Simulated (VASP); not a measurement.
# Nd3Si2I (Cmmm) in VASP: single point with PBE

Aim: the single point of Nd3Si2I with PBE.

All numbers are computed with VASP 6.6.1; they aren't measurements. Logs are shortened: lines on timing, memory, paths and dates and some standing lists are left out, and cuts for length are marked.

## 1. The cell of the first run

It takes space group Cmmm (No. 65, orthorhombic). The conventional cell has a = 8.093 Å, b = 11.181 Å, c = 6.314 Å, α = 90.00°, β = 90.00°, γ = 90.00°. Nd (site symmetry 2/m) has 4 Si at 2.94 to 4.21 Å and 4 Nd at 3.45 to 4.05 Å within 4.3 Å. Within 3.9 Å of Nd (site symmetry mmm) lie 2 Si at 2.92 Å and 2 I at 3.16 Å and 4 Nd at 3.45 Å. Si (site symmetry 2mm) has 1 Si at 2.24 Å and 3 Nd at 2.92 to 2.94 Å within 3.0 Å. I (site symmetry mmm) has 2 Nd at 3.16 Å and 4 Si at 4.30 Å within 4.4 Å.

The cell was generated, and may not be a known phase.

## 2. Single point, PBE

The input, INCAR:

```
SYSTEM = Nd3Si2I
PREC     = Accurate       ! precision mode
ENCUT    = 500            ! plane-wave cutoff, eV
EDIFF    = 1E-6           ! SCF threshold, eV
ISMEAR   = 0              ! smearing method
SIGMA    = 0.15           ! smearing width, eV
LREAL    = .FALSE.        ! projectors in reciprocal space
LASPH    = .TRUE.         ! aspherical terms in the spheres
NELM     = 200            ! most SCF steps
ALGO     = Normal         ! electronic algorithm
ISIF     = 2              ! what is computed and relaxed
LWAVE    = .FALSE.        ! write WAVECAR
LCHARG   = .TRUE.         ! write CHGCAR
GGA      = PE             ! functional
LELF     = .TRUE.         ! ELF
LVHAR    = .TRUE.       
NBANDS   = 33             ! bands
GGA_COMPAT= .FALSE.      
LMAXMIX  = 6              ! l up to which the mixer works
```

The input, KPOINTS:

```
Automatic mesh
0
G
  2 2 2
  0 0 0
```

The input, POSCAR:

```
Nd3Si2I
1.0
    5.5904796800     -4.0465349849      0.0000000000
    5.5904796800      4.0465349849      0.0000000000
    0.0000000000      0.0000000000      6.3140761900
Nd Si I
3 2 1
Direct
    0.0000000000      0.5000000000      0.0000000000
    0.5000000000      0.0000000000      0.0000000000
    0.5000000000      0.5000000000      0.0000000000
    0.8613699756      0.1386300244      0.0000000000
    0.1386300244      0.8613699756      0.0000000000
    0.5000000000      0.5000000000      0.5000000000
```

Potentials or basis: VASP PAW PBE potentials, release 64 (Nd_3, Si, I), 4f in core.

Run with:

```sh
$ cat potpaw_PBE.64/Nd_3/POTCAR potpaw_PBE.64/Si/POTCAR potpaw_PBE.64/I/POTCAR > POTCAR
$ mpirun -np 1 vasp_std > vasp.out
```

OUTCAR:

```text
SYSTEM = Nd3Si2I
   PREC = Accurate
   ENCUT = 500
   EDIFF = 1E-6
   ISMEAR = 0
   LREAL = .FALSE.
   LASPH = .TRUE.
   NELM = 200
   ISIF = 2
   GGA = PE

 ion  position               nearest neighbor table
   1  0.000  0.500  0.000-   4 2.94   5 2.94   3 3.45   3 3.45
   2  0.500  0.000  0.000-   4 2.94   5 2.94   3 3.45   3 3.45
   3  0.500  0.500  0.000-   4 2.92   5 2.92   6 3.16   6 3.16   1 3.45   2 3.45   2 3.45   1 3.45

   4  0.861  0.139  0.000-   5 2.24   3 2.92   1 2.94   2 2.94
   5  0.139  0.861  0.000-   4 2.24   3 2.92   1 2.94   2 2.94
   6  0.500  0.500  0.500-   3 3.16   3 3.16

  LATTYP: Found a base centered orthorhombic cell.
 ALAT       =     8.0930699698
 B/A-ratio  =     1.3815473487
 C/A-ratio  =     0.7801830719

  Lattice vectors:

 A1 = (  -5.5904796800,  -4.0465349849,   0.0000000000)
 A2 = (   5.5904796800,  -4.0465349849,   0.0000000000)
 A3 = (   0.0000000000,   0.0000000000,   6.3140761900)

Analysis of symmetry for initial positions (statically):
=====================================================================
 Subroutine PRICEL returns:
 Original cell was already a primitive cell.

 Routine SETGRP: Setting up the symmetry group for a
 base centered orthorhombic supercell.

 Subroutine GETGRP returns: Found  8 space group operations
 (whereof  8 operations were pure point group operations)
 out of a pool of  8 trial point group operations.

The static configuration has the point symmetry D_2h.

Analysis of symmetry for dynamics (positions and initial velocities):
=====================================================================
 Subroutine PRICEL returns:
 Original cell was already a primitive cell.

 Routine SETGRP: Setting up the symmetry group for a
 base centered orthorhombic supercell.

 Subroutine GETGRP returns: Found  8 space group operations
 (whereof  8 operations were pure point group operations)
 out of a pool of  8 trial point group operations.

The dynamic configuration has the point symmetry D_2h.

 Subroutine INISYM returns: Found  8 space group operations
 (whereof  8 operations are pure point group operations),
 and found     1 'primitive' translations

----------------------------------------------------------------------------------------

                                     Primitive cell

  volume of cell :     285.6750

  direct lattice vectors                    reciprocal lattice vectors
     5.590479680 -4.046534985  0.000000000     0.089437764 -0.123562505  0.000000000
     5.590479680  4.046534985  0.000000000     0.089437764  0.123562505  0.000000000
     0.000000000  0.000000000  6.314076190     0.000000000  0.000000000  0.158376296

  length of vectors
     6.901297591  6.901297591  6.314076190     0.152534607  0.152534607  0.158376296

  position of ions in fractional coordinates (direct lattice)
     0.000000000  0.500000000  0.000000000
     0.500000000  0.000000000  0.000000000
     0.500000000  0.500000000  0.000000000
     0.861369976  0.138630024  0.000000000
     0.138630024  0.861369976  0.000000000
     0.500000000  0.500000000  0.500000000

  ion indices of the primitive-cell ions
   primitive index   ion index
                 1           1
                 2           2
                 3           3
                 4           4
                 5           5
                 6           6

----------------------------------------------------------------------------------------

 KPOINTS: Automatic mesh

Automatic generation of k-mesh.
 Grid dimensions read from file:
 generate k-points for:    2    2    2

 Generating k-lattice:

  Cartesian coordinates                     Fractional coordinates (reciprocal lattice)
     0.044718882 -0.061781253  0.000000000     0.500000000  0.000000000  0.000000000
     0.044718882  0.061781253  0.000000000     0.000000000  0.500000000  0.000000000
     0.000000000  0.000000000  0.079188148     0.000000000  0.000000000  0.500000000

  Length of vectors
     0.076267303  0.076267303  0.079188148

  Shift w.r.t. Gamma in fractional coordinates (k-lattice)
     0.000000000  0.000000000  0.000000000

 Subroutine IBZKPT returns following result:
 ===========================================

 Found      6 irreducible k-points:

 Following reciprocal coordinates:
            Coordinates               Weight
  0.000000  0.000000  0.000000      1.000000
  0.500000  0.000000  0.000000      2.000000
  0.500000  0.500000  0.000000      1.000000
  0.000000  0.000000  0.500000      1.000000
  0.500000  0.000000  0.500000      2.000000
  0.500000  0.500000  0.500000      1.000000
   k-points           NKPTS =      6   k-points in BZ     NKDIM =      6   number of bands    NBANDS=     33
   number of dos      NEDOS =    301   number of ions     NIONS =      6
   total plane-waves  NPLWV = 120000
   dimension x,y,z NGX =    50 NGY =   50 NGZ =   48
   dimension x,y,z NGXF=   100 NGYF=  100 NGZF=   96
   ions per type =               3   2   1
   NGX,Y,Z   is equivalent  to a cutoff of  12.04, 12.04, 12.64 a.u.
   NGXF,Y,Z  is equivalent  to a cutoff of  24.09, 24.09, 25.28 a.u.
 SYSTEM =  Nd3Si2I
   PREC   = accura    normal or accurate (medium, high low for compatibility)
   ISTART =      0    job   : 0-new  1-cont  2-samecut
   ICHARG =      2    charge: 1-file 2-atom 10-const
   ISPIN  =      1    spin polarized calculation?
   LNONCOLLINEAR =      F non collinear calculations
   LSORBIT =      F    spin-orbit coupling
   LASPH  =      T    aspherical Exc in radial PAW
   ENCUT  =  500.0 eV  36.75 Ry    6.06 a.u.  12.58 12.58 11.51*2*pi/ulx,y,z
   NELM   =    200;   NELMIN=  2; NELMDL= -5     # of ELM steps
   EDIFF  = 0.1E-05   stopping-criterion for ELM
   LREAL  =      F    real-space projection
   EDIFFG = 0.1E-04   stopping-criterion for IOM
   NSW    =      0    number of steps for IOM
   IBRION =     -1    ionic relax: 0-MD 1-quasi-New 2-CG
   NFREE  =      0    steps in history (QN), initial steepest desc. (CG)
   ISIF   =      2    stress and relaxation
   ISYM   =      2    0-nonsym 1-usesym 2-fastsym
   POTIM  = 0.5000    time-step for ionic-motion
   TEBEG  =    0.0;   TEEND  =   0.0 temperature during run
   PSTRESS=    0.0 pullay stress
   NELECT =      48.0000    total number of electrons
   NUPDOWN=      -1.0000    fix difference up-down
   EMIN   =  10.00;   EMAX   =-10.00  energy-range for DOS
   EFERMI =   0.00;   METHOD = LEGACY
   ISMEAR =     0;   SIGMA  =   0.15  broadening in eV -4-tet -1-fermi 0-gaus
   EFERMI_NEDOS =   21; number of points for ismear=-14 and -15
   IALGO  =     38    algorithm
   IMIX   =      4    mixing-type and parameters
     AMIX     =   0.40;   BMIX     =  1.00
     AMIX_MAG =   1.60;   BMIX_MAG =  1.00
  volume/ion in A,a.u.               =      47.61       321.30
  Fermi-wavevector in a.u.,A,eV,Ry     =   0.903368  1.707117 11.103348  0.816073
  Thomas-Fermi vector in A             =   2.026685
   LORBIT       =      0    0 simple, 1 ext, 2 COOP (PROOUT), +10 PAW based schemes
   GGA     = PE    functional components
   LHFCALC =     F    Hartree Fock is set to
   AEXX    =    0.0000 exact exchange contribution
   IVDW    =     0    specifies the selected vdW correction
   LEPSILON=     F    determine dielectric tensor
   LRPA    =     F    only Hartree local field effects (RPA)
 non-spin polarized calculation
 Gauss-broadening in eV      SIGMA  =   0.15
  energy-cutoff  :      500.00
  volume of cell :      285.67
 maximum number of plane-waves:      7282
   NGX = 25   NGY = 25   NGZ = 23

 number of electron      47.9999999 magnetization

 Free energy of the ion-electron system (eV)
  ---------------------------------------------------
  ext. energy  EPLUGINS =         0.00000000
  ---------------------------------------------------
  free energy    TOTEN  =       -24.72355959 eV

  energy without entropy =      -24.62229478  energy(sigma->0) =      -24.67292718

 E-fermi :   1.7804     XC(G=0):  -7.1328

 val. band max:        1.7355647528   @ k =   0.5000   0.0000   0.5000
 cond. band min:       1.7819393764   @ k =   0.5000   0.0000   0.0000
 fundamental gap:      0.0463746235
 Fermi energy:         1.7804317027

 k-point     1 :       0.0000    0.0000    0.0000
  band No.  band energies     occupation
      1     -37.1475      2.00000
      2     -37.1325      2.00000
      3     -36.2256      2.00000
      4     -18.4875      2.00000
      5     -18.4739      2.00000
      6     -18.4474      2.00000
[... 25 lines left out ...]
     32       4.1609      0.00000
     33       4.5186      0.00000

 k-point     2 :       0.5000    0.0000    0.0000
  band No.  band energies     occupation
      1     -37.1400      2.00000
      2     -37.1384      2.00000
      3     -36.2277      2.00000
      4     -18.4607      2.00000
      5     -18.4581      2.00000
      6     -18.3804      2.00000
[... 25 lines left out ...]
     32       3.3823      0.00000
     33       3.7475      0.00000

 k-point     3 :       0.5000    0.5000    0.0000
  band No.  band energies     occupation
      1     -37.1440      2.00000
      2     -37.1327      2.00000
      3     -36.2299      2.00000
      4     -18.4680      2.00000
      5     -18.4481      2.00000
      6     -18.3114      2.00000
[... 25 lines left out ...]
     32       3.2850      0.00000
     33       3.9902      0.00000

 k-point     4 :       0.0000    0.0000    0.5000
  band No.  band energies     occupation
      1     -37.1475      2.00000
      2     -37.1325      2.00000
      3     -36.2256      2.00000
      4     -18.4872      2.00000
      5     -18.4750      2.00000
      6     -18.4479      2.00000
[... 25 lines left out ...]
     32       3.8342      0.00000
     33       3.9508      0.00000

 k-point     5 :       0.5000    0.0000    0.5000
  band No.  band energies     occupation
      1     -37.1400      2.00000
      2     -37.1384      2.00000
      3     -36.2278      2.00000
      4     -18.4615      2.00000
      5     -18.4587      2.00000
      6     -18.3802      2.00000
[... 25 lines left out ...]
     32       3.6210      0.00000
     33       3.6725      0.00000

 k-point     6 :       0.5000    0.5000    0.5000
  band No.  band energies     occupation
      1     -37.1440      2.00000
      2     -37.1327      2.00000
      3     -36.2300      2.00000
      4     -18.4687      2.00000
      5     -18.4487      2.00000
      6     -18.3113      2.00000
[... 25 lines left out ...]
     32       3.4492      0.00000
     33       3.9253      0.00000

------------------------ aborting loop because EDIFF is reached ----------------------------------------

  FORCE on cell =-STRESS in cart. coord.  units (eV):
  Direction    XX          YY          ZZ          XY          YZ          ZX
  --------------------------------------------------------------------------------------
  -------------------------------------------------------------------------------------
  Total        0.6299250     -0.3994735     -0.0529520      0.0000000      0.0000000      0.0000000
  in kB        3.5328668     -2.2404041     -0.2969754      0.0000000      0.0000000      0.0000000
  external PRESSURE =       0.3318291 kB  Pullay stress =       0.0000000 kB

 VOLUME and BASIS-vectors are now :
 -----------------------------------------------------------------------------
  energy-cutoff  :      500.00
  volume of cell :      285.67
      direct lattice vectors                 reciprocal lattice vectors
     5.590479680 -4.046534985  0.000000000     0.089437764 -0.123562505  0.000000000
     5.590479680  4.046534985  0.000000000     0.089437764  0.123562505  0.000000000
     0.000000000  0.000000000  6.314076190     0.000000000  0.000000000  0.158376296

 POSITION                                       TOTAL-FORCE (eV/Angst)
 -----------------------------------------------------------------------------------
      2.79524      2.02327      0.00000         0.000000     -0.000000      0.000000
      2.79524     -2.02327      0.00000         0.000000     -0.000000      0.000000
      5.59048      0.00000      0.00000         0.000000     -0.000000      0.000000
      5.59048     -2.92459      0.00000         0.000000     -0.102620     -0.000000
      5.59048      2.92459      0.00000         0.000000      0.102620      0.000000
      5.59048      0.00000      3.15704        -0.000000     -0.000000      0.000000
 -----------------------------------------------------------------------------------
    total drift:                                0.000000      0.000000     -0.000000

  FREE ENERGIE OF THE ION-ELECTRON SYSTEM (eV)
  ---------------------------------------------------
  free  energy   TOTEN  =       -24.7235595887 eV

  energy  without entropy=      -24.6222947804  energy(sigma->0) =      -24.67292718
```

It took 36 s on 1 thread of Intel Xeon 6975P-C (Granite Rapids), shared host; peak memory 0.36 GiB.

What came out:

| Property | Result |
| --- | --- |
| Free energy | -24.7236 eV |
| Pressure | 0.0 GPa |
| Largest force | 0.103 eV/Å |
| Band gap on the k mesh | zero (bands 24 and 25 overlap by 1.07 eV) |

Forces on the atoms (eV/Å):
```
Nd   0.000  0.000  0.000
Nd   0.000  0.000  0.000
Nd   0.000  0.000  0.000
Si   0.000 -0.103  0.000
Si   0.000  0.103  0.000
I    0.000  0.000  0.000
```

Levels at points of the mesh, in eV from the Fermi level:
```tsv
k point	band 20	band 21	band 22	band 23	band 24	band 25	band 26	band 27	band 28	band 29
(0.00, 0.00, 0.00)	-2.05	-2.03	-1.23	-1.05	-0.91	-0.70	0.16	0.31	0.56	0.73
(0.50, 0.00, 0.00)	-1.69	-1.61	-1.16	-0.29	-0.12	0.00	0.26	0.36	0.66	0.99
(0.50, 0.50, 0.00)	-2.47	-1.49	-0.69	-0.25	0.33	0.43	0.50	0.53	0.63	0.89
(0.00, 0.00, 0.50)	-2.00	-1.91	-1.35	-1.20	-0.20	0.12	0.32	0.51	0.66	1.24
(0.50, 0.00, 0.50)	-1.79	-1.25	-1.05	-0.12	-0.11	-0.04	0.19	0.53	0.56	1.36
(0.50, 0.50, 0.50)	-2.39	-1.81	-0.83	0.06	0.37	0.45	0.60	0.74	1.03	1.18
```

Caveat: the k points lie up to 0.50 Å⁻¹ apart, too coarse for converged energies and pressures of a metal; spin-orbit coupling is left out, which moves the levels of the heavy elements; the 4f electrons are frozen in the core, so they carry no moment and show no levels; the run has no spin polarisation.

The gap in the log of VASP goes by the Fermi energy; the results here count the filled bands.